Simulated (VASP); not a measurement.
# Mg (P2_1/c) in VASP: a series of runs

Mg is run at these levels: PBE; tasks: single point, relaxation of cell and atoms.

All numbers are computed with VASP 6.6.1; they aren't measurements. Logs are shortened: lines on timing, memory, paths and dates and some standing lists are left out, and cuts for length are marked.

## (1) The cell of the first run

It takes space group P2_1/c (No. 14, monoclinic). The conventional cell has a = 5.257 Å, b = 5.714 Å, c = 5.708 Å, α = 90.00°, β = 114.40°, γ = 90.00°. Mg (site symmetry -1) has 6 Mg at 2.87 to 3.15 Å within 3.8 Å. Within 3.8 Å of Mg (site symmetry 1) lie 9 Mg at 2.87 to 3.78 Å.

## (2) Single point, PBE

File INCAR:

```
  PREC = Accurate
  ENCUT = 520
  EDIFF = 1E-7
  ISMEAR = 0
  SIGMA = 0.1
  LREAL = F
  LASPH = T
  NELM = 100
  ALGO = Normal
  ISIF = 2
  LWAVE = F
  LCHARG = F
  GGA = PE
  NBANDS = 15
```

File KPOINTS:

```
Automatic mesh
0
Gamma
  4 4 4
```

File POSCAR:

```
Mg
1.0
    5.2570849783      0.0000000000      0.0000000000
    0.0000000000      5.7140418582      0.0000000000
   -2.3580889391      0.0000000000      5.1983797529
Mg
6
Direct
    0.0000000000      0.0000000000      0.0000000000
    0.0000000000      0.5000000000      0.5000000000
    0.4250000000      0.3600000000      0.2650000000
    0.5750000000      0.8600000000      0.2350000000
    0.5750000000      0.6400000000      0.7350000000
    0.4250000000      0.1400000000      0.7650000000
```

Potentials or basis: VASP PAW PBE potentials, release 64 (Mg).

Command:

```sh
$ cat potpaw_PBE.64/Mg/POTCAR > POTCAR
$ mpirun -np 1 vasp_std > vasp.out
```

OUTCAR:

```text
PREC = Accurate
   ENCUT = 520
   EDIFF = 1E-7
   ISMEAR = 0
   LREAL = F
   LASPH = T
   NELM = 100
   ISIF = 2
   GGA = PE

 ion  position               nearest neighbor table
   1  0.000  0.000  0.000-   4 2.87   6 2.87   5 2.95   3 2.95   6 3.15   4 3.15
   2  0.000  0.500  0.500-   5 2.87   3 2.87   6 2.95   4 2.95   3 3.15   5 3.15
   3  0.425  0.360  0.265-   2 2.87   5 2.94   1 2.95   4 2.99   4 2.99   6 3.12   6 3.12   2 3.15

   4  0.575  0.860  0.235-   1 2.87   6 2.94   2 2.95   3 2.99   3 2.99   5 3.12   5 3.12   1 3.15

   5  0.575  0.640  0.735-   2 2.87   3 2.94   1 2.95   6 2.99   6 2.99   4 3.12   4 3.12   2 3.15

   6  0.425  0.140  0.765-   1 2.87   4 2.94   2 2.95   5 2.99   5 2.99   3 3.12   3 3.12   1 3.15

  LATTYP: Found a simple monoclinic cell.
 ALAT       =     5.2570849783
 B/A-ratio  =     1.0869221026
 C/A-ratio  =     1.0858140041
 COS(beta)  =    -0.4131043283

  Lattice vectors:

 A1 = (   5.2570849783,   0.0000000000,   0.0000000000)
 A2 = (   0.0000000000,   5.7140418582,   0.0000000000)
 A3 = (  -2.3580889391,   0.0000000000,   5.1983797529)

Analysis of symmetry for initial positions (statically):
=====================================================================
 Subroutine PRICEL returns:
 Original cell was already a primitive cell.

 Routine SETGRP: Setting up the symmetry group for a
 simple monoclinic supercell.

 Subroutine GETGRP returns: Found  4 space group operations
 (whereof  2 operations were pure point group operations)
 out of a pool of  4 trial point group operations.

The static configuration has the point symmetry S_2 .
 The point group associated with its full space group is C_2h.

Analysis of symmetry for dynamics (positions and initial velocities):
=====================================================================
 Subroutine PRICEL returns:
 Original cell was already a primitive cell.

 Routine SETGRP: Setting up the symmetry group for a
 simple monoclinic supercell.

 Subroutine GETGRP returns: Found  4 space group operations
 (whereof  2 operations were pure point group operations)
 out of a pool of  4 trial point group operations.

The dynamic configuration has the point symmetry S_2 .
 The point group associated with its full space group is C_2h.

 Subroutine INISYM returns: Found  4 space group operations
 (whereof  2 operations are pure point group operations),
 and found     1 'primitive' translations

----------------------------------------------------------------------------------------

                                     Primitive cell

  volume of cell :     156.1552

  direct lattice vectors                    reciprocal lattice vectors
     5.257084978  0.000000000  0.000000000     0.190219486  0.000000000  0.086287360
     0.000000000  5.714041858  0.000000000     0.000000000  0.175007468  0.000000000
    -2.358088939  0.000000000  5.198379753     0.000000000  0.000000000  0.192367631

  length of vectors
     5.257084978  5.714041858  5.708216490     0.208875468  0.175007468  0.192367631

  position of ions in fractional coordinates (direct lattice)
     0.000000000  0.000000000  0.000000000
     1.000000000  0.500000000  0.500000000
     0.425000000  0.360000000  0.265000000
     0.575000000  0.860000000  0.235000000
     0.575000000  0.640000000  0.735000000
     0.425000000  0.140000000  0.765000000

  ion indices of the primitive-cell ions
   primitive index   ion index
                 1           1
                 2           2
                 3           3
                 4           4
                 5           5
                 6           6

----------------------------------------------------------------------------------------

 KPOINTS: Automatic mesh

Automatic generation of k-mesh.
 Grid dimensions read from file:
 generate k-points for:    4    4    4

 Generating k-lattice:

  Cartesian coordinates                     Fractional coordinates (reciprocal lattice)
     0.047554871  0.000000000  0.021571840     0.250000000  0.000000000 -0.000000000
     0.000000000  0.043751867  0.000000000     0.000000000  0.250000000  0.000000000
     0.000000000  0.000000000  0.048091908     0.000000000  0.000000000  0.250000000

  Length of vectors
     0.052218867  0.043751867  0.048091908

  Shift w.r.t. Gamma in fractional coordinates (k-lattice)
     0.000000000  0.000000000  0.000000000

 Subroutine IBZKPT returns following result:
 ===========================================

 Found     30 irreducible k-points:

 Following reciprocal coordinates:
            Coordinates               Weight
  0.000000  0.000000  0.000000      1.000000
  0.250000  0.000000  0.000000      2.000000
  0.500000  0.000000  0.000000      1.000000
  0.000000  0.250000  0.000000      2.000000
  0.250000  0.250000  0.000000      4.000000
  0.500000  0.250000  0.000000      2.000000
[... 16 lines left out ...]
  0.250000  0.000000  0.500000      2.000000
  0.500000  0.000000  0.500000      1.000000
 [... further k-points ...]
   k-points           NKPTS =     30   k-points in BZ     NKDIM =     30   number of bands    NBANDS=     15
   number of dos      NEDOS =    301   number of ions     NIONS =      6
   total plane-waves  NPLWV =  70560
   dimension x,y,z NGX =    40 NGY =   42 NGZ =   42
   dimension x,y,z NGXF=    80 NGYF=   84 NGZF=   84
   ions per type =               6
   NGX,Y,Z   is equivalent  to a cutoff of  12.65, 12.22, 12.23 a.u.
   NGXF,Y,Z  is equivalent  to a cutoff of  25.30, 24.44, 24.46 a.u.
 SYSTEM =  unknown system
   PREC   = accura    normal or accurate (medium, high low for compatibility)
   ISTART =      0    job   : 0-new  1-cont  2-samecut
   ICHARG =      2    charge: 1-file 2-atom 10-const
   ISPIN  =      1    spin polarized calculation?
   LNONCOLLINEAR =      F non collinear calculations
   LSORBIT =      F    spin-orbit coupling
   LASPH  =      T    aspherical Exc in radial PAW
   ENCUT  =  520.0 eV  38.22 Ry    6.18 a.u.   9.77 10.62 10.61*2*pi/ulx,y,z
   NELM   =    100;   NELMIN=  2; NELMDL= -5     # of ELM steps
   EDIFF  = 0.1E-06   stopping-criterion for ELM
   LREAL  =      F    real-space projection
   EDIFFG = 0.1E-05   stopping-criterion for IOM
   NSW    =      0    number of steps for IOM
   IBRION =     -1    ionic relax: 0-MD 1-quasi-New 2-CG
   NFREE  =      0    steps in history (QN), initial steepest desc. (CG)
   ISIF   =      2    stress and relaxation
   ISYM   =      2    0-nonsym 1-usesym 2-fastsym
   POTIM  = 0.5000    time-step for ionic-motion
   TEBEG  =    0.0;   TEEND  =   0.0 temperature during run
   PSTRESS=    0.0 pullay stress
   NELECT =      12.0000    total number of electrons
   NUPDOWN=      -1.0000    fix difference up-down
   EMIN   =  10.00;   EMAX   =-10.00  energy-range for DOS
   EFERMI =   0.00;   METHOD = LEGACY
   ISMEAR =     0;   SIGMA  =   0.10  broadening in eV -4-tet -1-fermi 0-gaus
   EFERMI_NEDOS =   21; number of points for ismear=-14 and -15
   IALGO  =     38    algorithm
   IMIX   =      4    mixing-type and parameters
     AMIX     =   0.40;   BMIX     =  1.00
     AMIX_MAG =   1.60;   BMIX_MAG =  1.00
  volume/ion in A,a.u.               =      26.03       175.63
  Fermi-wavevector in a.u.,A,eV,Ry     =   0.696012  1.315271  6.591098  0.484432
  Thomas-Fermi vector in A             =   1.778943
   LORBIT       =      0    0 simple, 1 ext, 2 COOP (PROOUT), +10 PAW based schemes
   GGA     = PE    functional components
   LHFCALC =     F    Hartree Fock is set to
   AEXX    =    0.0000 exact exchange contribution
   IVDW    =     0    specifies the selected vdW correction
   LEPSILON=     F    determine dielectric tensor
   LRPA    =     F    only Hartree local field effects (RPA)
 non-spin polarized calculation
 Gauss-broadening in eV      SIGMA  =   0.10
  energy-cutoff  :      520.00
  volume of cell :      156.16
 maximum number of plane-waves:      4236
   NGX = 19   NGY = 21   NGZ = 21

 number of electron      12.0000000 magnetization

 Free energy of the ion-electron system (eV)
  ---------------------------------------------------
  ext. energy  EPLUGINS =         0.00000000
  ---------------------------------------------------
  free energy    TOTEN  =        -7.43922057 eV

  energy without entropy =       -7.42535137  energy(sigma->0) =       -7.43228597

 E-fermi :   1.9158     XC(G=0):  -8.0247

 val. band max:        1.8903636756   @ k =   0.2500   0.0000   0.5000
 cond. band min:       1.9184383117   @ k =   0.2500   0.2500   0.0000
 fundamental gap:      0.0280746360
 Fermi energy:         1.9158316570

 k-point     1 :       0.0000    0.0000    0.0000
  band No.  band energies     occupation
      1      -4.5532      2.00000
      2      -0.5699      2.00000
      3      -0.0925      2.00000
      4       0.8446      2.00000
      5       1.2212      2.00000
      6       1.5868      2.00000
      7       2.3287      0.00000
      8       2.3568      0.00000
      9       2.7627      0.00000
     10       4.9401      0.00000
     11       4.9703      0.00000
     12       5.0354      0.00000
     13       5.4004      0.00000
     14       6.0072      0.00000
     15       6.1293      0.00000

 k-point     2 :       0.2500    0.0000    0.0000
  band No.  band energies     occupation
      1      -4.1722      2.00000
      2      -0.9011      2.00000
      3      -0.4642      2.00000
      4       0.5050      2.00000
      5       0.5458      2.00000
      6       0.7993      2.00000
      7       2.8487      0.00000
      8       3.4723      0.00000
      9       3.6239      0.00000
     10       4.4234      0.00000
     11       4.4271      0.00000
     12       4.7864      0.00000
     13       4.7898      0.00000
     14       5.7083      0.00000
     15       6.0501      0.00000
[... 365 lines left out ...]
      3      -1.1561      2.00000
      4       0.8320      2.00000
      5       1.1258      2.00000
      6       1.8904      1.28128
      7       2.3554      0.00000
      8       2.5210      0.00000
      9       3.2239      0.00000
     10       3.5279      0.00000
     11       4.0456      0.00000
     12       5.7444      0.00000
     13       5.8153      0.00000
     14       6.5870      0.00000
     15       6.7212      0.00000

 k-point    24 :       0.5000    0.0000    0.5000
  band No.  band energies     occupation
      1      -2.8413      2.00000
      2      -2.8413      2.00000
      3      -0.4170      2.00000
      4      -0.4170      2.00000
      5       1.5520      2.00000
      6       1.5520      2.00000
      7       1.9753      0.40063
      8       1.9753      0.40063
      9       4.0106      0.00000
     10       4.0106      0.00000
     11       4.4110      0.00000
     12       4.4110      0.00000
     13       5.6774      0.00000
     14       5.6774      0.00000
     15       7.4511      0.00000

 [... further k-points ...]
[... 5 lines left out ...]
  --------------------------------------------------------------------------------------
  -------------------------------------------------------------------------------------
  Total        4.4014409      1.1749024     -2.0059353      0.0000000      0.0000000      2.1344935
  in kB       45.1594913     12.0546875    -20.5812190      0.0000000      0.0000000     21.9002465
  external PRESSURE =      12.2109866 kB  Pullay stress =       0.0000000 kB

 VOLUME and BASIS-vectors are now :
 -----------------------------------------------------------------------------
  energy-cutoff  :      520.00
  volume of cell :      156.16
      direct lattice vectors                 reciprocal lattice vectors
     5.257084978  0.000000000  0.000000000     0.190219486  0.000000000  0.086287360
     0.000000000  5.714041858  0.000000000     0.000000000  0.175007468  0.000000000
    -2.358088939  0.000000000  5.198379753     0.000000000  0.000000000  0.192367631

 POSITION                                       TOTAL-FORCE (eV/Angst)
 -----------------------------------------------------------------------------------
      0.00000      0.00000      0.00000        -0.000000      0.000000     -0.000000
     -1.17904      2.85702      2.59919        -0.000000      0.000000     -0.000000
      1.60937      2.05706      1.37757        -0.250252      0.112999     -0.421404
      2.46867      4.91408      1.22162         0.250252      0.112999      0.421404
      1.28963      3.65699      3.82081         0.250252     -0.112999      0.421404
      0.43032      0.79997      3.97676        -0.250252     -0.112999     -0.421404
 -----------------------------------------------------------------------------------
    total drift:                                0.000000     -0.000000      0.000000

  FREE ENERGIE OF THE ION-ELECTRON SYSTEM (eV)
  ---------------------------------------------------
  free  energy   TOTEN  =        -7.4392205698 eV

  energy  without entropy=       -7.4253513691  energy(sigma->0) =       -7.43228597
```

It took 87 s on 1 thread of Oxide Virtual Turin-like, shared host; peak memory 0.21 GiB.

What came out:

| Item | Value |
| --- | --- |
| Free energy | -7.4392 eV |
| Pressure | 1.2 GPa |
| Largest force | 0.503 eV/Å |
| Band gap on the k mesh | zero (bands 6 and 7 overlap by 1.35 eV) |

Forces on the atoms (eV/Å):
```
Mg   0.000  0.000  0.000
Mg   0.000  0.000  0.000
Mg  -0.250  0.113 -0.421
Mg   0.250  0.113  0.421
Mg   0.250 -0.113  0.421
Mg  -0.250 -0.113 -0.421
```

Caveat: the stress differs along the axes, from -2 to 5 GPa.

(Continued in part 2 of 2.)

The gap in the log of VASP goes by the Fermi energy; the results here count the filled bands.